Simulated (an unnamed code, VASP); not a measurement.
**One calculation of SiGe4W, two programs**

```
Si Ge W
1.0
     4.99704    0.00000    0.00000
    -2.49852    4.32756    0.00000
     0.00000    0.00000    4.89286
Si Ge W
1 4 1
Direct
  0.00000 0.00000 0.00000
  0.33333 0.66667 0.74556
  0.33333 0.66667 0.25444
  0.66667 0.33333 0.74556
  0.66667 0.33333 0.25444
  0.00000 0.00000 0.50000
```

Change from the starting cell: species swapped into the TiNbB4 type (P6/mmm, No. 191).

Alike in both runs: task relaxation of cell and atoms; functional PBE; k mesh 6 × 6 × 4; occupations gaussian, width 0.1 eV; no spin polarisation.

```csv
,VASP,unnamed code
version,VASP 6.6.1,unnamed code
potentials or method,"VASP PAW PBE potentials, release 64 (Si, Ge_d, W_sv)","scalar-relativistic, plane waves, PAW"
plane-wave cutoff (eV),600,420
valence electrons in the cell,74,74
```

VASP gave:

| Quantity | Value |
| --- | --- |
| gap on the k mesh at the Fermi level, each at its own relaxed structure (eV) | none |
| relaxed volume (Å³/atom) | 17.12 |
| relaxed length of the cell vector where the two differ most in proportion (Å) | 4.807 |

Q: What did the unnamed code give for the same quantities?

A: gap on the k mesh at the Fermi level, each at its own relaxed structure (eV): none; relaxed volume (Å³/atom): 17.08; relaxed length of the cell vector where the two differ most in proportion (Å): 4.799.

A gap of «none» marks a metal or a gap that the smearing closes.

Neither program's run includes spin-orbit coupling.

How long it took:

|  | VASP | unnamed code |
| --- | --- | --- |
| wall time | not given | 21 s |
| run on | 1 core | 1 thread |
| processor | Intel Xeon 8259CL | Intel Xeon Gold 6455B (Sapphire Rapids) |
| launch command | `mpirun -np 1 vasp_std > vasp.out` | `dft run input.yaml --threads 1 --pin off --max-ram 2560MiB --backend cpu --events-out ev --progress --plain --runs-dir out` |

Each run was timed once on a host shared with other jobs, which can slow it. The unnamed code's time covers its whole relaxation, of 6 steps. The unnamed code was a development build.
